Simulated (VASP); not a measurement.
# HC4 in VASP: single point with r2SCAN

Aim: the single point of HC4 with r2SCAN.

All numbers are computed with VASP 6.6.1; they aren't measurements. Logs are shortened: lines on timing, memory, paths and dates and some standing lists are left out, and cuts for length are marked.

### Step 1. The cell of the first run

The cell holds a slab with vacuum, 10 atoms: a = 2.518 Å, b = 2.518 Å, c = 22.961 Å, α = 90.00°, β = 90.00°, γ = 120.00°.

### Step 2. Single point, r2SCAN

File POSCAR:

```
HC4
1.0
    2.5175130423      0.0000000288      0.0000000000
   -1.2587565461      2.1802302346      0.0000000000
    0.0000000000      0.0000000000     22.9605649728
C H
8 2
Direct
    1.0000000000      0.0000000000      0.3554433520
    0.6666666667      0.3333333333      0.3766586739
    0.6666666667      0.3333333333      0.4440800000
    0.3333333333      0.6666666667      0.4664155165
    0.3333333333      0.6666666667      0.5335845233
    0.0000000000      0.0000000000      0.5559200402
    0.0000000000      0.0000000000      0.6233413585
    0.6666666667      0.3333333333      0.6445566056
    0.6666666667      0.3333333333      0.6925730820
    1.0000000000      0.0000000000      0.3074268479
```

File INCAR.step1:

```
SYSTEM = HC4
ALGO = Normal
DIPOL = 0.5 0.5 0.500
EDIFF = 1E-5
ENCUT = 580
GGA = PE
GGA_COMPAT = .False.
IDIPOL = 3
ISMEAR = 0
LASPH = .True.
LCHARG = .False.
LDIPOL = .True.
LREAL = .False.
LWAVE = .True.
NBANDS = 28
NELM = 120
NELMDL = -8
PREC = Accurate
SIGMA = 0.03
```

File INCAR.step2:

```
SYSTEM = HC4
ALGO = Normal
DIPOL = 0.5 0.5 0.500
EDIFF = 1E-6
ENCUT = 580
GGA_COMPAT = .False.
IDIPOL = 3
ISIF = 2
ISMEAR = 0
ISTART = 1
LASPH = .True.
LCHARG = .False.
LDIPOL = .True.
LMIXTAU = .True.
LREAL = .False.
LWAVE = .False.
METAGGA = R2SCAN
NBANDS = 28
NELM = 120
PREC = Accurate
SIGMA = 0.03
```

File KPOINTS:

```
k-points
0
Gamma
  12 12 1
  0 0 0
```

Potentials or basis: VASP PAW PBE potentials, release 64 (C, H).

Command:

```sh
$ cat potpaw_PBE.64/C/POTCAR potpaw_PBE.64/H/POTCAR > POTCAR
$ cp INCAR.step1 INCAR
$ mpirun -np 1 vasp_std > vasp.out
$ cp INCAR.step2 INCAR
$ mpirun -np 1 vasp_std > vasp.out
```

OUTCAR:

```text
SYSTEM = HC4
   EDIFF = 1E-6
   ENCUT = 580
   ISIF = 2
   ISMEAR = 0
   ISTART = 1
   LASPH = .True.
   LREAL = .False.
   METAGGA = R2SCAN
   NELM = 120
   PREC = Accurate

 ion  position               nearest neighbor table
   1  0.000  0.000  0.355-  10 1.10   2 1.53   2 1.53   2 1.53
   2  0.667  0.333  0.377-   1 1.53   1 1.53   1 1.53   3 1.55
   3  0.667  0.333  0.444-   4 1.54   4 1.54   4 1.54   2 1.55
   4  0.333  0.667  0.466-   3 1.54   3 1.54   3 1.54   5 1.54
   5  0.333  0.667  0.534-   6 1.54   6 1.54   6 1.54   4 1.54
   6  0.000  0.000  0.556-   5 1.54   5 1.54   5 1.54   7 1.55
   7  0.000  0.000  0.623-   8 1.53   8 1.53   8 1.53   6 1.55
   8  0.667  0.333  0.645-   9 1.10   7 1.53   7 1.53   7 1.53
   9  0.667  0.333  0.693-   8 1.10
  10  0.000  0.000  0.307-   1 1.10

  LATTYP: Found a hexagonal cell.
 ALAT       =     2.5175130423
 C/A-ratio  =     9.1203360567

  Lattice vectors:

 A1 = (   2.5175130423,   0.0000000288,   0.0000000000)
 A2 = (  -1.2587565461,   2.1802302346,   0.0000000000)
 A3 = (   0.0000000000,   0.0000000000,  22.9605649728)

Analysis of symmetry for initial positions (statically):
=====================================================================
 Subroutine PRICEL returns:
 Original cell was already a primitive cell.

 Routine SETGRP: Setting up the symmetry group for a
 hexagonal supercell.

 Subroutine GETGRP returns: Found 12 space group operations
 (whereof  6 operations were pure point group operations)
 out of a pool of 24 trial point group operations.

The static configuration has the point symmetry C_3v.
 The point group associated with its full space group is D_3d.

Analysis of symmetry for dynamics (positions and initial velocities):
=====================================================================
 Subroutine PRICEL returns:
 Original cell was already a primitive cell.

 Routine SETGRP: Setting up the symmetry group for a
 hexagonal supercell.

 Subroutine GETGRP returns: Found 12 space group operations
 (whereof  6 operations were pure point group operations)
 out of a pool of 24 trial point group operations.

The dynamic configuration has the point symmetry C_3v.
 The point group associated with its full space group is D_3d.

 Subroutine INISYM returns: Found 12 space group operations
 (whereof  6 operations are pure point group operations),
 and found     1 'primitive' translations

[... 120 lines left out ...]
   EFERMI_NEDOS =   21; number of points for ismear=-14 and -15
   IALGO  =     38    algorithm
   IMIX   =      4    mixing-type and parameters
     AMIX     =   0.40;   BMIX     =  1.00
     AMIX_MAG =   1.60;   BMIX_MAG =  1.00
  volume/ion in A,a.u.               =      12.60        85.05
  Fermi-wavevector in a.u.,A,eV,Ry     =   1.057829  1.999007 15.224957  1.119003
  Thomas-Fermi vector in A             =   2.193116
   LORBIT       =      0    0 simple, 1 ext, 2 COOP (PROOUT), +10 PAW based schemes
   METAGGA = R2SCAN    functional components
   LHFCALC =     F    Hartree Fock is set to
   AEXX    =    0.0000 exact exchange contribution
   IVDW    =     0    specifies the selected vdW correction
   LEPSILON=     F    determine dielectric tensor
   LRPA    =     F    only Hartree local field effects (RPA)
 non-spin polarized calculation
 Gauss-broadening in eV      SIGMA  =   0.03
  energy-cutoff  :      580.00
  volume of cell :      126.02
 maximum number of plane-waves:      4059
 NGX is ok and might be reduce to    20

 number of electron      33.9999999 magnetization

 dipolmoment           0.000000      0.000000     -0.000005 electrons x Angstroem

 Free energy of the ion-electron system (eV)
  ---------------------------------------------------
  ext. energy  EPLUGINS =         0.00000000
  ---------------------------------------------------
  free energy    TOTEN  =       -86.20988917 eV

  energy without entropy =      -86.20988917  energy(sigma->0) =      -86.20988917

 E-fermi :   1.3955     XC(G=0):  -6.2164

 val. band max:        1.2029828181   @ k =   0.0000   0.0000   0.0000
 cond. band min:       4.4233925322   @ k =   0.0000   0.0000   0.0000
 fundamental gap:      3.2204097141
 Fermi energy:         1.3955057607

 k-point     1 :       0.0000    0.0000    0.0000
  band No.  band energies     occupation
      1     -20.8418      2.00000
      2     -19.8621      2.00000
      3     -18.2928      2.00000
      4     -16.3667      2.00000
      5     -11.7461      2.00000
      6      -9.3328      2.00000
[... 578 lines left out ...]
     27      14.7296      0.00000
     28      14.7308      0.00000

------------------------ aborting loop because EDIFF is reached ----------------------------------------

 vacuum level on the upper side and lower side of the slab       (xc-potential included)        -0.057        -0.056

  FORCE on cell =-STRESS in cart. coord.  units (eV):
  Direction    XX          YY          ZZ          XY          YZ          ZX
  --------------------------------------------------------------------------------------
  -------------------------------------------------------------------------------------
  Total        0.3323085      0.3323085      0.1904279     -0.0000000      0.0000000     -0.0000000
  in kB        4.2246946      4.2246946      2.4209427     -0.0000000      0.0000000     -0.0000000
  external PRESSURE =       3.6234440 kB  Pullay stress =       0.0000000 kB

 VOLUME and BASIS-vectors are now :
 -----------------------------------------------------------------------------
  energy-cutoff  :      580.00
  volume of cell :      126.02
      direct lattice vectors                 reciprocal lattice vectors
     2.517513042  0.000000029  0.000000000     0.397217403  0.229333581  0.000000000
    -1.258756546  2.180230235  0.000000000    -0.000000005  0.458667152  0.000000000
     0.000000000  0.000000000 22.960564973     0.000000000  0.000000000  0.043552935

 POSITION                                       TOTAL-FORCE (eV/Angst)
 -----------------------------------------------------------------------------------
      0.00000      0.00000      8.16118         0.000000      0.000000      0.022668
      1.25876      0.72674      8.64830        -0.000000     -0.000000     -0.004883
      1.25876      0.72674     10.19633        -0.000000      0.000000      0.000426
     -0.00000      1.45349     10.70916         0.000000      0.000000     -0.002138
     -0.00000      1.45349     12.25140        -0.000000     -0.000000      0.002138
      0.00000      0.00000     12.76424         0.000000     -0.000000     -0.000426
      0.00000      0.00000     14.31227         0.000000      0.000000      0.004883
      1.25876      0.72674     14.79938        -0.000000     -0.000000     -0.022668
      1.25876      0.72674     15.90187         0.000000      0.000000      0.060989
      0.00000      0.00000      7.05869         0.000000     -0.000000     -0.060989
 -----------------------------------------------------------------------------------
    total drift:                                0.000000     -0.000001     -0.001064

  FREE ENERGIE OF THE ION-ELECTRON SYSTEM (eV)
  ---------------------------------------------------
  free  energy   TOTEN  =       -86.2098891713 eV

  energy  without entropy=      -86.2098891713  energy(sigma->0) =      -86.20988917

 vacuum level on the upper side and lower side of the slab         4.827         4.828
```

OUTCAR.step1:

```text
SYSTEM = HC4
   EDIFF = 1E-5
   ENCUT = 580
   GGA = PE
   ISMEAR = 0
   LASPH = .True.
   LREAL = .False.
   NELM = 120
[... 843 lines left out ...]
      1.25876      0.72674     15.90187         0.000000      0.000000      0.228508
      0.00000      0.00000      7.05869         0.000000     -0.000000     -0.228508
 -----------------------------------------------------------------------------------
    total drift:                               -0.000000     -0.000000     -0.001064

  FREE ENERGIE OF THE ION-ELECTRON SYSTEM (eV)
  ---------------------------------------------------
  free  energy   TOTEN  =       -80.1897041964 eV

  energy  without entropy=      -80.1897041964  energy(sigma->0) =      -80.18970420

 vacuum level on the upper side and lower side of the slab         4.623         4.623
```

OSZICAR.step1:

```text
N       E                     dE             d eps       ncg     rms          rms(c)
DAV:   1     0.207418567275E+03    0.20742E+03   -0.16856E+04  1064   0.115E+03
DAV:   2    -0.647311541597E+02   -0.27215E+03   -0.25218E+03  1440   0.256E+02
DAV:   3    -0.837368270812E+02   -0.19006E+02   -0.18832E+02  1304   0.684E+01
[... 14 lines left out ...]
DAV:  18    -0.801894487261E+02   -0.11603E-03   -0.11321E-05  1036   0.257E-02    0.679E-03
DAV:  19    -0.801895012314E+02   -0.52505E-04   -0.24922E-05  1008   0.210E-02    0.320E-03
DAV:  20    -0.801895697452E+02   -0.68514E-04   -0.42457E-06  1020   0.101E-02    0.294E-03
DAV:  21    -0.801896636767E+02   -0.93931E-04   -0.70689E-06  1032   0.930E-03    0.189E-03
DAV:  22    -0.801896973095E+02   -0.33633E-04   -0.23321E-06  1016   0.519E-03    0.144E-03
DAV:  23    -0.801897041964E+02   -0.68869E-05   -0.38728E-07   984   0.306E-03
   1 F= -.80189704E+02 E0= -.80189704E+02  d E =-.260949E-23
```

Wall time 7.4 min (1 thread of Intel Xeon (Emerald Rapids), shared host); peak memory 0.3 GiB.

What came out:

```yaml
Free_energy: -86.2099 eV
Largest_force: 0.061 eV/Å
Band_gap_on_the_k_mesh: 3.22 eV
```

Forces in eV/Å, atoms in the order of the input:
```
C    0.000  0.000  0.023
C    0.000  0.000 -0.005
C    0.000  0.000  0.000
C    0.000  0.000 -0.002
C    0.000  0.000  0.002
C    0.000  0.000  0.000
C    0.000  0.000  0.005
C    0.000  0.000 -0.023
H    0.000  0.000  0.061
H    0.000  0.000 -0.061
```

Caveat: the PAW data sets were made with another functional, which shifts forces and pressure a little.
